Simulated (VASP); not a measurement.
# TaN (P3m1) in VASP: relaxation of cell and atoms with PBE

Aim: the relaxation of cell and atoms of TaN with PBE.

Program: VASP 6.6.1. These are calculated values, not measurements. Logs are shortened: lines on timing, memory, paths and dates and some standing lists are left out, and cuts for length are marked.

## Step 1: The cell of the first run

It takes space group P3m1 (No. 156, trigonal). The conventional cell has a = 3.152 Å, b = 3.152 Å, c = 18.313 Å, α = 90.00°, β = 90.00°, γ = 120.00°. Ta (site symmetry 3m) has 4 N at 1.97 to 2.29 Å within 2.6 Å. Ta (site symmetry 3m) has 4 N at 1.97 to 2.29 Å within 2.6 Å. Ta (site symmetry 3m) has 4 N at 1.97 to 2.29 Å within 2.6 Å. Ta (site symmetry 3m) has 4 N at 1.97 to 2.29 Å within 2.6 Å. Within 2.6 Å of Ta (site symmetry 3m) lie 4 N at 1.97 to 2.29 Å. Ta (site symmetry 3m) has 4 N at 1.97 to 2.29 Å within 2.6 Å. N (site symmetry 3m) has 4 Ta at 1.97 to 2.29 Å within 2.6 Å. Within 2.6 Å of N (site symmetry 3m) lie 4 Ta at 1.97 to 2.29 Å.

## Step 2: Relaxation of cell and atoms, PBE

File INCAR:

```
PREC     = Accurate       # precision mode
ENCUT    = 600            # plane-wave cutoff, eV
EDIFF    = 1E-7           # SCF threshold, eV
ISMEAR   = 0              # smearing method
SIGMA    = 0.1            # smearing width, eV
LREAL    = False          # projectors in reciprocal space
LASPH    = True           # aspherical terms in the spheres
NELM     = 80             # most SCF steps
ALGO     = Normal         # electronic algorithm
ISIF     = 3              # what is computed and relaxed
LWAVE    = False          # write WAVECAR
LCHARG   = False          # write CHGCAR
GGA      = PE             # functional
IBRION   = 2              # ionic algorithm
NSW      = 65             # ionic steps
EDIFFG   = -0.01          # ionic threshold
KPAR     = 4
```

File KPOINTS:

```
regular mesh
0
Gamma
  18 18 3
```

File POSCAR:

```
TaN
1.0
    3.1522049397      0.0000000000      0.0000000000
   -1.5761024698      2.7298895557      0.0000000000
    0.0000000000      0.0000000000     18.3128994278
Ta N
6 6
Direct
    0.0000000000      0.0000000000      0.0000000000
    0.3333333333      0.6666666667      0.1666666667
    0.6666666667      0.3333333333      0.3333333333
    0.3333333333      0.6666666667      0.5000000000
    0.6666666667      0.3333333333      0.6666666667
    0.3333333333      0.6666666667      0.8333333333
    0.0000000000      0.0000000000      0.1250000000
    0.3333333333      0.6666666667      0.2916666667
    0.6666666667      0.3333333333      0.4583333333
    0.3333333333      0.6666666667      0.6250000000
    0.6666666667      0.3333333333      0.7916666667
    0.3333333333      0.6666666667      0.9583333333
```

Potentials or basis: VASP PAW PBE potentials, release 64 (Ta_pv, N).

Launch:

```console
> cat potpaw_PBE.64/Ta_pv/POTCAR potpaw_PBE.64/N/POTCAR > POTCAR
> mpirun -np 4 vasp_std > vasp.out
```

OUTCAR:

```text
PREC = Accurate
   ENCUT = 600
   EDIFF = 1E-7
   ISMEAR = 0
   LREAL = False
   LASPH = True
   NELM = 80
   ISIF = 3
   GGA = PE
   IBRION = 2
   NSW = 65
   EDIFFG = -0.01

 ion  position               nearest neighbor table
   1  0.000  0.000  0.000-  12 1.97  12 1.97  12 1.97   7 2.29   6 3.55   2 3.55   2 3.55   6 3.55
                             6 3.55   2 3.55
   2  0.333  0.667  0.167-   7 1.97   7 1.97   7 1.97   8 2.29   3 3.55   3 3.55   3 3.55   1 3.55
                             1 3.55   1 3.55
   3  0.667  0.333  0.333-   8 1.97   8 1.97   8 1.97   9 2.29   2 3.55   2 3.55   2 3.55   4 3.55
                             4 3.55   4 3.55
   4  0.333  0.667  0.500-   9 1.97   9 1.97   9 1.97  10 2.29   3 3.55   5 3.55   5 3.55   3 3.55
                             5 3.55   3 3.55
   5  0.667  0.333  0.667-  10 1.97  10 1.97  10 1.97  11 2.29   6 3.55   6 3.55   6 3.55   4 3.55
                             4 3.55   4 3.55
   6  0.333  0.667  0.833-  11 1.97  11 1.97  11 1.97  12 2.29   5 3.55   5 3.55   5 3.55   1 3.55
                             1 3.55   1 3.55
   7  0.000  0.000  0.125-   2 1.97   2 1.97   2 1.97   1 2.29
   8  0.333  0.667  0.292-   3 1.97   3 1.97   3 1.97   2 2.29
   9  0.667  0.333  0.458-   4 1.97   4 1.97   4 1.97   3 2.29
  10  0.333  0.667  0.625-   5 1.97   5 1.97   5 1.97   4 2.29
  11  0.667  0.333  0.792-   6 1.97   6 1.97   6 1.97   5 2.29
  12  0.333  0.667  0.958-   1 1.97   1 1.97   1 1.97   6 2.29

  LATTYP: Found a hexagonal cell.
 ALAT       =     3.1522049397
 C/A-ratio  =     5.8095522906

  Lattice vectors:

 A1 = (   3.1522049397,   0.0000000000,   0.0000000000)
 A2 = (  -1.5761024698,   2.7298895557,   0.0000000000)
 A3 = (   0.0000000000,   0.0000000000,  18.3128994278)

Analysis of symmetry for initial positions (statically):
=====================================================================
 Subroutine PRICEL returns:
 Original cell was already a primitive cell.

 Routine SETGRP: Setting up the symmetry group for a
 hexagonal supercell.

 Subroutine GETGRP returns: Found  6 space group operations
 (whereof  6 operations were pure point group operations)
 out of a pool of 24 trial point group operations.

The static configuration has the point symmetry C_3v.

Analysis of symmetry for dynamics (positions and initial velocities):
=====================================================================
 Subroutine PRICEL returns:
 Original cell was already a primitive cell.

 Routine SETGRP: Setting up the symmetry group for a
 hexagonal supercell.
[... 148 lines left out ...]
  Thomas-Fermi vector in A             =   2.511985
   LORBIT       =      0    0 simple, 1 ext, 2 COOP (PROOUT), +10 PAW based schemes
   GGA     = PE    functional components
   LHFCALC =     F    Hartree Fock is set to
   AEXX    =    0.0000 exact exchange contribution
   IVDW    =     0    specifies the selected vdW correction
   LEPSILON=     F    determine dielectric tensor
   LRPA    =     F    only Hartree local field effects (RPA)
 conjugate gradient relaxation of ions
 non-spin polarized calculation
 Gauss-broadening in eV      SIGMA  =   0.10
  energy-cutoff  :      600.00
  volume of cell :      157.59
 maximum number of plane-waves:      5293
 NGX is ok and might be reduce to    28

--------------------------------------- Ionic step        1  -------------------------------------------

 number of electron      96.0000010 magnetization

 Free energy of the ion-electron system (eV)
  ---------------------------------------------------
  ext. energy  EPLUGINS =         0.00000000
  ---------------------------------------------------
  free energy    TOTEN  =      -126.46536431 eV

  energy without entropy =     -126.43822604  energy(sigma->0) =     -126.45179517

------------------------ aborting loop because EDIFF is reached ----------------------------------------

  FORCE on cell =-STRESS in cart. coord.  units (eV):
  Direction    XX          YY          ZZ          XY          YZ          ZX
  --------------------------------------------------------------------------------------
  -------------------------------------------------------------------------------------
  Total       25.1839295     25.1839295     -7.3491181      0.0000000      0.0000000      0.0000000
  in kB      256.0456754    256.0456753    -74.7186780      0.0000000      0.0000000      0.0000000
  external PRESSURE =     145.7908909 kB  Pullay stress =       0.0000000 kB
[... 119 lines left out ...]
  FREE ENERGIE OF THE ION-ELECTRON SYSTEM (eV)
  ---------------------------------------------------
  free  energy   TOTEN  =      -128.7175536775 eV

  energy  without entropy=     -128.6935664135  energy(sigma->0) =     -128.70556005

[... ionic steps 4 to 24 ...]

--------------------------------------- Ionic step       25  -------------------------------------------

 number of electron      95.9999992 magnetization

------------------------ aborting loop because EDIFF is reached ----------------------------------------
[... 87 lines left out ...]
--------------------------------------- Ionic step       27  -------------------------------------------

 number of electron      95.9999992 magnetization

 Free energy of the ion-electron system (eV)
  ---------------------------------------------------
  ext. energy  EPLUGINS =         0.00000000
  ---------------------------------------------------
  free energy    TOTEN  =      -129.79301015 eV

  energy without entropy =     -129.77200873  energy(sigma->0) =     -129.78250944

 E-fermi :   6.3873     XC(G=0): -12.0773

 val. band max:        6.3839671571   @ k =  -0.2222   0.5000   0.3333
 cond. band min:       6.3935141168   @ k =   0.1667   0.0000   0.3333
 fundamental gap:      0.0095469597
 Fermi energy:         6.3872712305

 k-point     1 :       0.0000    0.0000    0.0000
  band No.  band energies     occupation
      1     -29.2094      2.00000
      2     -29.1441      2.00000
      3     -29.1196      2.00000
      4     -28.9731      2.00000
      5     -28.9470      2.00000
      6     -28.8782      2.00000
[... 1429 lines left out ...]
     56       9.3881      0.00000
     57       9.4095      0.00000

 [... further k-points ...]

------------------------ aborting loop because EDIFF is reached ----------------------------------------

  FORCE on cell =-STRESS in cart. coord.  units (eV):
  Direction    XX          YY          ZZ          XY          YZ          ZX
  --------------------------------------------------------------------------------------
  -------------------------------------------------------------------------------------
  Total       -0.0015196     -0.0015196      0.0210022     -0.0000000      0.0000000      0.0000000
  in kB       -0.0153932     -0.0153932      0.2127409     -0.0000000      0.0000000      0.0000000
  external PRESSURE =       0.0606515 kB  Pullay stress =       0.0000000 kB
[... 27 lines left out ...]
  FREE ENERGIE OF THE ION-ELECTRON SYSTEM (eV)
  ---------------------------------------------------
  free  energy   TOTEN  =      -129.7930101524 eV

  energy  without entropy=     -129.7720087287  energy(sigma->0) =     -129.78250944

 reached required accuracy - stopping structural energy minimisation
```

OSZICAR:

```text
N       E                     dE             d eps       ncg     rms          rms(c)
DAV:   1     0.105229149449E+04    0.10523E+04   -0.56970E+04 11562   0.193E+03
DAV:   2    -0.633765200645E+02   -0.11157E+04   -0.10871E+04 13332   0.547E+02
DAV:   3    -0.144635168731E+03   -0.81259E+02   -0.79198E+02 13790   0.140E+02
[... 381 lines left out ...]
DAV:   4    -0.129793011513E+03    0.30623E-05   -0.37545E-05 15084   0.414E-02    0.534E-03
DAV:   5    -0.129793010861E+03    0.65179E-06   -0.92641E-06 14764   0.189E-02    0.329E-03
DAV:   6    -0.129793010370E+03    0.49108E-06   -0.32452E-06 13227   0.128E-02    0.216E-03
DAV:   7    -0.129793010236E+03    0.13409E-06   -0.57950E-07 11292   0.546E-03    0.160E-03
DAV:   8    -0.129793010152E+03    0.83822E-07   -0.71287E-08  8112   0.187E-03
  27 F= -.12979301E+03 E0= -.12978251E+03  d E =-.112713E-04
```

CONTCAR:

```text
TaN
   1.00000000000000
     3.1590381812484174   -0.0000000000002435   -0.0000000000000000
    -1.5795190905743117    2.7358073164713410   -0.0000000000000000
    -0.0000000000000000   -0.0000000000000000   18.3013431839483616
  Ta              N
     6     6
Direct
     0.0000000000000000    0.0000000000000000    0.0082367148277308
     0.3333333332999970    0.6666666667000030    0.1745433669731255
     0.6666666667000030    0.3333333332999970    0.3418895220974308
     0.3333333332999970    0.6666666667000030    0.5087943284292491
     0.6666666667000030    0.3333333332999970    0.6748339937389953
     0.3333333332999970    0.6666666667000030    0.8413013618440206
     0.0000000000000000    0.0000000000000000    0.1172249175011991
     0.3333333332999970    0.6666666667000030    0.2828068425705654
     0.6666666667000030    0.3333333332999970    0.4500176999441184
     0.3333333332999970    0.6666666667000030    0.6169566204044982
     0.6666666667000030    0.3333333332999970    0.7839243533843666
     0.3333333332999970    0.6666666667000030    0.9494702782847003

  0.00000000E+00  0.00000000E+00  0.00000000E+00
  0.00000000E+00  0.00000000E+00  0.00000000E+00
  0.00000000E+00  0.00000000E+00  0.00000000E+00
  0.00000000E+00  0.00000000E+00  0.00000000E+00
  0.00000000E+00  0.00000000E+00  0.00000000E+00
  0.00000000E+00  0.00000000E+00  0.00000000E+00
  0.00000000E+00  0.00000000E+00  0.00000000E+00
  0.00000000E+00  0.00000000E+00  0.00000000E+00
  0.00000000E+00  0.00000000E+00  0.00000000E+00
  0.00000000E+00  0.00000000E+00  0.00000000E+00
  0.00000000E+00  0.00000000E+00  0.00000000E+00
  0.00000000E+00  0.00000000E+00  0.00000000E+00
```

Run time: 2.5 h. Hardware: 4 MPI ranks of Intel Xeon Platinum 8488C (Sapphire Rapids), shared host; peak memory 0.96 GiB.

Results:

* Free energy: -129.7930 eV
* Relaxed volume: 13.18 Å³/atom
* Relaxed cell: a = 3.159 Å, b = 3.159 Å, c = 18.301 Å, α = 90.00°, β = 90.00°, γ = 120.00°
* Space group after relaxing (to 0.1 Å): P3m1 (No. 156)
* Energy gained by relaxing: 277.3 meV/atom
* Ionic steps: 27
* Pressure after relaxing: 0.0 GPa
* Largest force after relaxing: 0.006 eV/Å
* Band gap on the k mesh: zero (bands 48 and 49 overlap by 0.39 eV)

Forces on the atoms (eV/Å):
```
Ta   0.000  0.000 -0.002
Ta   0.000  0.000  0.002
Ta   0.000  0.000  0.002
Ta   0.000  0.000 -0.003
Ta   0.000  0.000  0.003
Ta   0.000  0.000  0.001
N    0.000  0.000  0.003
N    0.000  0.000 -0.003
N    0.000  0.000  0.005
N    0.000  0.000 -0.005
N    0.000  0.000  0.002
N    0.000  0.000 -0.006
```

The path:
| step | energy change (eV) | largest force (eV/Å) | pressure (GPa) | volume (Å³) |
| --- | --- | --- | --- | --- |
| 1 | 0.0000 | 3.5759 | 14.58 | 157.59 |
| 2 | -0.0902 | 2.1250 | -21.60 | 185.46 |
| 3 | -2.2522 | 1.3084 | -13.84 | 170.92 |
| 4 | -0.3662 | 6.4928 | 23.48 | 152.91 |
| 5 | -2.9222 | 0.3646 | -4.11 | 163.44 |
| 6 | -2.9233 | 0.3370 | -3.81 | 163.26 |
| 7 | -3.0882 | 0.7902 | 3.61 | 157.53 |
| 8 | -3.0950 | 0.7091 | 2.30 | 158.43 |
| 9 | -3.2543 | 0.4147 | 0.43 | 158.81 |
| 10 | -3.2964 | 0.4413 | -0.86 | 159.03 |
| 11 | -3.2971 | 0.4428 | -1.03 | 159.05 |
| 12 | -3.2909 | 0.5631 | 2.01 | 157.38 |
| 13 | -3.3103 | 0.2552 | 0.31 | 158.28 |
| 14 | -3.3185 | 0.1795 | -0.10 | 158.45 |
| 15 | -3.3233 | 0.1863 | -0.65 | 158.69 |
| 16 | -3.3269 | 0.0668 | 0.23 | 158.00 |
| 17 | -3.3269 | 0.0588 | 0.12 | 158.09 |
| 18 | -3.3273 | 0.0300 | 0.00 | 158.16 |
| 19 | -3.3273 | 0.0334 | -0.03 | 158.18 |
| 20 | -3.3274 | 0.0280 | 0.01 | 158.16 |
| 21 | -3.3275 | 0.0361 | 0.06 | 158.15 |
| 22 | -3.3276 | 0.0220 | 0.01 | 158.17 |
| 23 | -3.3276 | 0.0258 | -0.07 | 158.21 |
| 24 | -3.3276 | 0.0194 | -0.05 | 158.20 |
| 25 | -3.3276 | 0.0149 | -0.01 | 158.18 |
| 26 | -3.3276 | 0.0132 | 0.03 | 158.15 |
| 27 | -3.3276 | 0.0064 | 0.01 | 158.17 |

Final structure:
```
Ta N
1.0
     3.15904    0.00000    0.00000
    -1.57952    2.73581    0.00000
     0.00000    0.00000   18.30134
Ta N
6 6
Direct
  0.00000 0.00000 0.00824
  0.33333 0.66667 0.17454
  0.66667 0.33333 0.34189
  0.33333 0.66667 0.50879
  0.66667 0.33333 0.67483
  0.33333 0.66667 0.84130
  0.00000 0.00000 0.11722
  0.33333 0.66667 0.28281
  0.66667 0.33333 0.45002
  0.33333 0.66667 0.61696
  0.66667 0.33333 0.78392
  0.33333 0.66667 0.94947
```

Caveat: spin-orbit coupling is left out, which moves the levels of the heavy elements.
